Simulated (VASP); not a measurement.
Input of a VASP 6.6.1 run:

The input POSCAR:

```
SrO
1.0
    0.0000000000      2.5800000000      2.5800000000
    2.5800000000      0.0000000000      2.5800000000
    2.5800000000      2.5800000000      0.0000000000
Sr O
1 1
Direct
    0.0000000000      0.0000000000      0.0000000000
    0.5000000000      0.5000000000      0.5000000000
```

INCAR.step1

```
SYSTEM = SrO
PREC     = Accurate       ! precision mode
ENCUT    = 660            ! plane-wave cutoff, eV
ISMEAR   = 0              ! smearing method
SIGMA    = 0.01           ! smearing width, eV
LREAL    = .FALSE.        ! projectors in reciprocal space
LASPH    = .TRUE.         ! aspherical terms in the spheres
NELM     = 120            ! most SCF steps
NBANDS   = 15             ! bands
GGA      = PE             ! functional
ALGO     = Normal         ! electronic algorithm
EDIFF    = 1E-5           ! SCF threshold, eV
LWAVE    = .TRUE.         ! write WAVECAR
LCHARG   = .FALSE.        ! write CHGCAR
GGA_COMPAT= .FALSE.
```

Contents of INCAR.step2:

```
SYSTEM = SrO
PREC     = Accurate       ! precision mode
ENCUT    = 660            ! plane-wave cutoff, eV
EDIFF    = 1E-6           ! SCF threshold, eV
ISMEAR   = 0              ! smearing method
SIGMA    = 0.01           ! smearing width, eV
LREAL    = .FALSE.        ! projectors in reciprocal space
LASPH    = .TRUE.         ! aspherical terms in the spheres
NELM     = 120            ! most SCF steps
ALGO     = Normal         ! electronic algorithm
ISIF     = 2              ! what is computed and relaxed
LWAVE    = .FALSE.        ! write WAVECAR
LCHARG   = .TRUE.         ! write CHGCAR
METAGGA  = R2SCAN         ! meta-GGA
LMIXTAU  = .TRUE.       
LELF     = .TRUE.         ! ELF
LVHAR    = .TRUE.       
NBANDS   = 15             ! bands
ISTART   = 1            
GGA_COMPAT= .FALSE.
```

KPOINTS

```
regular mesh
0
G
  6 6 6
  0 0 0
```

Potentials or basis: VASP PAW PBE potentials, release 64 (Sr_sv, O).

Launch:

```sh
$ cat potpaw_PBE.64/Sr_sv/POTCAR potpaw_PBE.64/O/POTCAR > POTCAR
$ cp INCAR.step1 INCAR
$ mpirun -np 1 vasp_std > vasp.out
$ cp INCAR.step2 INCAR
$ mpirun -np 1 vasp_std > vasp.out
```

Question: Predict the pressure.

Answer: 0.4 GPa.

Question: Estimate the band gap on the k mesh.

Answer: 3.75 eV (least direct gap 3.84 eV).

Caveat: the PAW data sets were made with another functional, which shifts forces and pressure a little. A k mesh can miss the band edges.

Time and hardware: the r2SCAN single point behind this (2 atoms in its input) needed 81 s on one MPI rank of Intel Xeon 8481C. The host was shared with other jobs, which can slow a run.
